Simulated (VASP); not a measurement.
# CuB16As16 (a cell with a defect) in VASP: single point with PBE

Aim: the single point of CuB16As16 (a cell with a defect) with PBE.

All numbers are computed with VASP 6.6.1; they aren't measurements. Logs are shortened: lines on timing, memory, paths and dates and some standing lists are left out, and cuts for length are marked.

### Step 1. The cell of the first run

The cell holds a defect, 33 atoms: a = 8.330 Å, b = 8.330 Å, c = 8.330 Å, α = 109.47°, β = 109.47°, γ = 109.47°.

### Step 2. Single point, PBE, collinear spin

The input, INCAR:

```
SYSTEM = CuB16As16
  PREC = Accurate
  ENCUT = 520
  EDIFF = 1E-6
  ISMEAR = -1
  SIGMA = 0.01
  LREAL = Auto
  LASPH = .TRUE.
  NELM = 200
  ALGO = Normal
  ISIF = 2
  LWAVE = .FALSE.
  LCHARG = .FALSE.
  ISPIN = 2
  MAGMOM = 0.01 0.04 0.01 0.04 0.01 0.01 0 0.01 0 0.04 0.01 0.04 0.01 0.01 0.01 0 0 0 0 0 0 0 0 0.01 0 0 0.01 0 0.01 0 0 0 0.05
  LORBIT = 11
  NUPDOWN = 1.0
  LMAXMIX = 4
  GGA = PE
  NBANDS = 96
  GGA_COMPAT = .FALSE.
```

The input, KPOINTS:

```
Automatic mesh
0
G
  1 1 1
  0 0 0
```

The input, POSCAR:

```
CuB16As16
1.0
   -4.8093418000      4.8093418000     -4.8093418000
    4.8093418000      4.8093418000      4.8093418000
    4.8093418000     -4.8093418000     -4.8093418000
B As Cu
16 16 1
Direct
    0.0015646632      0.0012055704      0.7509077438
    0.0153983649      0.2652905643      0.5149053868
    0.0015271320      0.5011671244      0.2509356894
   -0.0129723573      0.7512753616      0.0009052174
    0.2513841915      0.0011382015      0.5008474341
    0.2514728731      0.2511703369      0.2509208225
    0.2480291586      0.4980199162      0.0008236054
    0.2482266908      0.7511628722      0.7477981706
    0.5014381594      0.0043479962      0.2540236379
    0.5013915834      0.2374158559      0.0008894148
    0.5013803552      0.4978908964      0.7475118529
    0.5014199656      0.7513039518      0.4867756540
    0.7545360989      0.0043483081      0.0007896091
    0.7514441997      0.2511883227      0.7509673153
    0.7514259020      0.5011706592      0.5008891237
    0.7546991150      0.7512018588      0.2542089023
    0.0001184154      0.0051169164      0.0009016826
    0.0026336244      0.2523921257      0.7558660106
    0.0027296875      0.5063212600      0.5022034408
    0.0001008454      0.7511287719      0.2547182236
    0.2478113533     -0.0038278627      0.7471839494
    0.2563625235      0.2523806896      0.5020994765
    0.2477331721      0.4974102693      0.2458302090
    0.2318665519      0.7511313710      0.0009649969
    0.5014595760      0.0050948760      0.4996027731
    0.5014833839      0.2499278592      0.2546206011
    0.5014377435      0.4825099975      0.0008398239
    0.5014540659      0.7509977769      0.7316774616
    0.7706121033      0.0201188653      0.2699405769
    0.7551444982      0.2499790096      0.0009763290
    0.7463101292      0.4973468511      0.7470917330
    0.7552421207      0.7512338799      0.4997099603
    0.5008080316      0.7516610693      0.0007870100
```

Potentials or basis: VASP PAW PBE potentials, release 64 (B, As, Cu).

The run is started by

```bash
cat potpaw_PBE.64/B/POTCAR potpaw_PBE.64/As/POTCAR potpaw_PBE.64/Cu/POTCAR > POTCAR
mpirun -np 1 vasp_gam > vasp.out
```

OUTCAR:

```text
SYSTEM = CuB16As16
   PREC = Accurate
   ENCUT = 520
   EDIFF = 1E-6
   ISMEAR = -1
   LREAL = Auto
   LASPH = .TRUE.
   NELM = 200
   ISIF = 2
   ISPIN = 2
   LORBIT = 11
   NUPDOWN = 1.0
   GGA = PE

 ion  position               nearest neighbor table
   1  0.002  0.001  0.751-  32 2.08  21 2.08  17 2.08  18 2.08
   2  0.015  0.265  0.515-  29 2.04  19 2.08  18 2.08  22 2.08
   3  0.002  0.501  0.251-  19 2.08  23 2.08  30 2.08  20 2.08
   4  0.987  0.751  0.001-  24 2.04  17 2.08  31 2.08  20 2.08
   5  0.251  0.001  0.501-  20 2.08  22 2.08  25 2.08  21 2.08
   6  0.251  0.251  0.251-  22 2.08  17 2.08  23 2.08  26 2.08
   7  0.248  0.498  0.001-  23 2.04  18 2.04  24 2.16  27 2.16  33 2.44
   8  0.248  0.751  0.748-  19 2.04  21 2.04  24 2.16  28 2.16  33 2.43
   9  0.501  0.004  0.254-  25 2.04  26 2.04  29 2.16  24 2.16  33 2.43
  10  0.501  0.237  0.001-  27 2.04  21 2.08  26 2.08  30 2.08
  11  0.501  0.498  0.748-  31 2.04  22 2.04  28 2.16  27 2.16  33 2.44
  12  0.501  0.751  0.487-  28 2.04  25 2.08  23 2.08  32 2.08
  13  0.755  0.004  0.001-  17 2.04  30 2.04  28 2.16  29 2.16  33 2.44
  14  0.751  0.251  0.751-  25 2.08  18 2.08  31 2.08  30 2.08
  15  0.751  0.501  0.501-  26 2.08  19 2.08  31 2.08  32 2.08
  16  0.755  0.751  0.254-  20 2.04  32 2.04  29 2.16  27 2.16  33 2.44
  17  0.000  0.005  0.001-  13 2.04   6 2.08   1 2.08   4 2.08
  18  0.003  0.252  0.756-   7 2.04  14 2.08   1 2.08   2 2.08
  19  0.003  0.506  0.502-   8 2.04  15 2.08   3 2.08   2 2.08
  20  0.000  0.751  0.255-  16 2.04   5 2.08   3 2.08   4 2.08
  21  0.248  0.996  0.747-   8 2.04   1 2.08   5 2.08  10 2.08
  22  0.256  0.252  0.502-  11 2.04   6 2.08   5 2.08   2 2.08
  23  0.248  0.497  0.246-   7 2.04   3 2.08   6 2.08  12 2.08
  24  0.232  0.751  0.001-   4 2.04   7 2.16   9 2.16   8 2.16  33 2.24
  25  0.501  0.005  0.500-   9 2.04  14 2.08   5 2.08  12 2.08
  26  0.501  0.250  0.255-   9 2.04  15 2.08   6 2.08  10 2.08
  27  0.501  0.483  0.001-  10 2.04  11 2.16  16 2.16   7 2.16  33 2.24
  28  0.501  0.751  0.732-  12 2.04  11 2.16  13 2.16   8 2.16  33 2.24
  29  0.771  0.020  0.270-   2 2.04  16 2.16  13 2.16   9 2.16  33 2.24
  30  0.755  0.250  0.001-  13 2.04   3 2.08  14 2.08  10 2.08
  31  0.746  0.497  0.747-  11 2.04  14 2.08  15 2.08   4 2.08
  32  0.755  0.751  0.500-  16 2.04   1 2.08  15 2.08  12 2.08
  33  0.501  0.752  0.001-  24 2.24  28 2.24  29 2.24  27 2.24   8 2.43   9 2.43  13 2.44   7 2.44
                            11 2.44  16 2.44

  LATTYP: Found a body centered cubic cell.
 ALAT       =     9.6186836000

  Lattice vectors:

 A1 = (  -4.8093418000,   4.8093418000,  -4.8093418000)
 A2 = (   4.8093418000,   4.8093418000,   4.8093418000)
 A3 = (   4.8093418000,  -4.8093418000,  -4.8093418000)

Analysis of symmetry for initial positions (statically):
=====================================================================
 Subroutine PRICEL returns:
 Original cell was already a primitive cell.

 Routine SETGRP: Setting up the symmetry group for a
 body centered cubic supercell.

 Subroutine GETGRP returns: Found  1 space group operations
 (whereof  1 operations were pure point group operations)
 out of a pool of 48 trial point group operations.

The static configuration has the point symmetry C_1 .

Analysis of symmetry for dynamics (positions and initial velocities):
=====================================================================
 Subroutine PRICEL returns:
 Original cell was already a primitive cell.

 Routine SETGRP: Setting up the symmetry group for a
 body centered cubic supercell.

 Subroutine GETGRP returns: Found  1 space group operations
 (whereof  1 operations were pure point group operations)
 out of a pool of 48 trial point group operations.

The dynamic configuration has the point symmetry C_1 .

Analysis of structural, dynamic, and magnetic symmetry:
=====================================================================
 Subroutine PRICEL returns:
 Original cell was already a primitive cell.

 Routine SETGRP: Setting up the symmetry group for a
 body centered cubic supercell.

 Subroutine GETGRP returns: Found  1 space group operations
 (whereof  1 operations were pure point group operations)
 out of a pool of 48 trial point group operations.

The overall configuration has the point symmetry C_1 .

 Subroutine INISYM returns: Found  1 space group operations
 (whereof  1 operations are pure point group operations),
 and found     1 'primitive' translations

----------------------------------------------------------------------------------------

                                     Primitive cell

  volume of cell :     444.9559

[... 119 lines left out ...]
   ICHARG =      2    charge: 1-file 2-atom 10-const
   ISPIN  =      2    spin polarized calculation?
   LNONCOLLINEAR =      F non collinear calculations
   LSORBIT =      F    spin-orbit coupling
   LASPH  =      T    aspherical Exc in radial PAW
   ENCUT  =  520.0 eV  38.22 Ry    6.18 a.u.  15.49 15.49 15.49*2*pi/ulx,y,z
   NELM   =    200;   NELMIN=  2; NELMDL= -5     # of ELM steps
   EDIFF  = 0.1E-05   stopping-criterion for ELM
   LREAL  =      T    real-space projection
   EDIFFG = 0.1E-04   stopping-criterion for IOM
   NSW    =      0    number of steps for IOM
   IBRION =     -1    ionic relax: 0-MD 1-quasi-New 2-CG
   NFREE  =      0    steps in history (QN), initial steepest desc. (CG)
   ISIF   =      2    stress and relaxation
   ISYM   =      2    0-nonsym 1-usesym 2-fastsym
   POTIM  = 0.5000    time-step for ionic-motion
   TEBEG  =    0.0;   TEEND  =   0.0 temperature during run
   PSTRESS=    0.0 pullay stress
   NELECT =     139.0000    total number of electrons
   NUPDOWN=       1.0000    fix difference up-down
   EMIN   =  10.00;   EMAX   =-10.00  energy-range for DOS
   EFERMI =   0.00;   METHOD = LEGACY
   ISMEAR =    -1;   SIGMA  =   0.01  broadening in eV -4-tet -1-fermi 0-gaus
   EFERMI_NEDOS =   21; number of points for ismear=-14 and -15
   IALGO  =     38    algorithm
   IMIX   =      4    mixing-type and parameters
     AMIX     =   0.40;   BMIX     =  1.00
     AMIX_MAG =   1.60;   BMIX_MAG =  1.00
  volume/ion in A,a.u.               =      13.48        90.99
  Fermi-wavevector in a.u.,A,eV,Ry     =   1.110813  2.099131 16.788291  1.233905
  Thomas-Fermi vector in A             =   2.247369
   LORBIT       =     11    0 simple, 1 ext, 2 COOP (PROOUT), +10 PAW based schemes
   GGA     = PE    functional components
   LHFCALC =     F    Hartree Fock is set to
   AEXX    =    0.0000 exact exchange contribution
   IVDW    =     0    specifies the selected vdW correction
   LEPSILON=     F    determine dielectric tensor
   LRPA    =     F    only Hartree local field effects (RPA)
 spin polarized calculation
  energy-cutoff  :      520.00
  volume of cell :      444.96
 maximum number of plane-waves:      5997
 NGX is ok and might be reduce to    64
   NGX = 31   NGY = 31   NGZ = 31

 number of electron     138.9999986 magnetization       0.9999989

 Free energy of the ion-electron system (eV)
  ---------------------------------------------------
  ext. energy  EPLUGINS =         0.00000000
  ---------------------------------------------------
  free energy    TOTEN  =      -176.18816587 eV

  energy without entropy =     -176.18816587  energy(sigma->0) =     -176.18816587

 E-fermi :   6.5590     XC(G=0): -10.6555

 val. band max:        7.1004804326   @ k =   0.0000   0.0000   0.0000
 cond. band min:       7.3346562558   @ k =   0.0000   0.0000   0.0000
 fundamental gap:      0.2341758232
 Fermi energy:         7.3423530409

 spin component 1

 k-point     1 :       0.0000    0.0000    0.0000
  band No.  band energies     occupation
      1      -9.1423      1.00000
      2      -6.8572      1.00000
      3      -6.8543      1.00000
      4      -6.8503      1.00000
      5      -6.8098      1.00000
      6      -6.6612      1.00000
[... 73 lines left out ...]
     80       9.5143      0.00000
     81       9.5160      0.00000
 Fermi energy:         6.5589585921

 spin component 2

 k-point     1 :       0.0000    0.0000    0.0000
  band No.  band energies     occupation
      1      -9.1074      1.00000
      2      -6.8271      1.00000
      3      -6.8241      1.00000
      4      -6.8199      1.00000
      5      -6.7683      1.00000
      6      -6.6156      1.00000
[... 73 lines left out ...]
     80       9.5538      0.00000
     81       9.5551      0.00000
 [bands above 81 left out]

------------------------ aborting loop because EDIFF is reached ----------------------------------------

  FORCE on cell =-STRESS in cart. coord.  units (eV):
  Direction    XX          YY          ZZ          XY          YZ          ZX
  --------------------------------------------------------------------------------------
  -------------------------------------------------------------------------------------
  Total       15.9258927     15.9317836     15.9178758     -0.0915517     -0.0793942      0.0071646
  in kB       57.3452495     57.3664612     57.3163826     -0.3296554     -0.2858791      0.0257980
  external PRESSURE =      57.3426978 kB  Pullay stress =       0.0000000 kB

 VOLUME and BASIS-vectors are now :
 -----------------------------------------------------------------------------
  energy-cutoff  :      520.00
  volume of cell :      444.96
      direct lattice vectors                 reciprocal lattice vectors
    -4.809341800  4.809341800 -4.809341800     0.000000000  0.103964330 -0.103964330
     4.809341800  4.809341800  4.809341800     0.103964330  0.103964330  0.000000000
     4.809341800 -4.809341800 -4.809341800     0.103964330  0.000000000 -0.103964330

 POSITION                                       TOTAL-FORCE (eV/Angst)
 -----------------------------------------------------------------------------------
      3.60965     -3.59805     -3.61310         0.001782     -0.001443      0.000319
      3.67817     -1.12643     -1.27454        -0.003674     -0.001312      0.001754
      3.60978      1.21079      1.19610         0.000891      0.001681      0.001874
     -1.12946      8.35574     -1.13817        -0.001627      0.001712     -0.003075
      1.20523     -1.19428     -3.61227         0.000600      0.003002     -0.003501
      1.20531      1.21062     -1.20822         0.000063      0.004089     -0.001002
[... 25 lines left out ...]
      2.38400      4.84188     -2.42255         0.003589     -0.012698     -0.007974
      1.21022      6.01977      1.20265        -0.002289      0.003115     -0.002905
 -----------------------------------------------------------------------------------
    total drift:                               -0.002077      0.001933     -0.006513

  FREE ENERGIE OF THE ION-ELECTRON SYSTEM (eV)
  ---------------------------------------------------
  free  energy   TOTEN  =      -176.1881658656 eV

  energy  without entropy=     -176.1881658656  energy(sigma->0) =     -176.18816587

 total charge

# of ion       s       p       d       tot
------------------------------------------
    1        0.641   1.193   0.000   1.833
    2        0.670   1.179   0.000   1.850
    3        0.641   1.193   0.000   1.833
    4        0.671   1.180   0.000   1.850
    5        0.641   1.193   0.000   1.833
    6        0.641   1.193   0.000   1.833
[... 25 lines left out ...]
   32        1.158   1.673   0.095   2.926
   33        0.504   0.511   9.308  10.323
--------------------------------------------------
tot         29.360  46.158  10.863  86.381

 magnetization (x)

# of ion       s       p       d       tot
------------------------------------------
    1        0.004  -0.002   0.000   0.002
    2        0.036   0.009   0.000   0.044
    3        0.004  -0.002   0.000   0.002
    4        0.036   0.009   0.000   0.044
    5        0.004  -0.002   0.000   0.002
    6        0.004  -0.002   0.000   0.002
[... 25 lines left out ...]
   32       -0.001   0.003   0.005   0.008
   33        0.106   0.005  -0.005   0.107
--------------------------------------------------
tot          0.279   0.048   0.100   0.427
```

It took 4.3 min on 1 thread of Intel Xeon 8481C, shared host; peak memory 0.75 GiB.

Results:

| Quantity | Value |
| --- | --- |
| Free energy | -176.1882 eV |
| Pressure | 5.7 GPa |
| Largest force | 0.025 eV/Å |
| Net moment | 1.00 μB per cell |
| Site moments | B +0.00, +0.04, -0.00 (each value once); As +0.01; Cu +0.11 μB |
| Valence electrons inside the program's atomic spheres | B 1.83, 1.85, 1.81 (each value once); As 2.93, 2.92 (each value once); Cu 10.32 |

Forces on the atoms (eV/Å):
```
B    0.002 -0.001  0.000
B   -0.004 -0.001  0.002
B    0.001  0.002  0.002
B   -0.002  0.002 -0.003
B    0.001  0.003 -0.004
B    0.000  0.004 -0.001
B   -0.002  0.023 -0.003
B    0.000  0.001 -0.024
B   -0.022 -0.002  0.002
B    0.002  0.002  0.000
B    0.023 -0.002  0.000
B    0.003 -0.003 -0.004
B    0.002 -0.022 -0.002
B    0.001  0.002 -0.001
B    0.003  0.002 -0.002
B    0.001 -0.001  0.022
As  -0.007  0.009 -0.004
As  -0.003 -0.004  0.003
As  -0.011 -0.008  0.008
As  -0.005  0.004 -0.013
As   0.006  0.008  0.013
As  -0.005 -0.009  0.010
As   0.003 -0.011 -0.006
As   0.015 -0.012  0.013
As   0.009 -0.014 -0.005
As   0.009  0.003  0.007
As  -0.008 -0.010 -0.012
As  -0.011  0.019  0.013
As   0.008  0.013 -0.009
As   0.003  0.008  0.007
As  -0.013  0.005 -0.002
As   0.004 -0.013 -0.008
Cu  -0.002  0.003 -0.003
```

Caveat: the k points lie up to 0.92 Å⁻¹ apart, too coarse for converged energies, forces and pressures; the total moment is fixed, so each spin has its own Fermi level and the state may be an excited one.
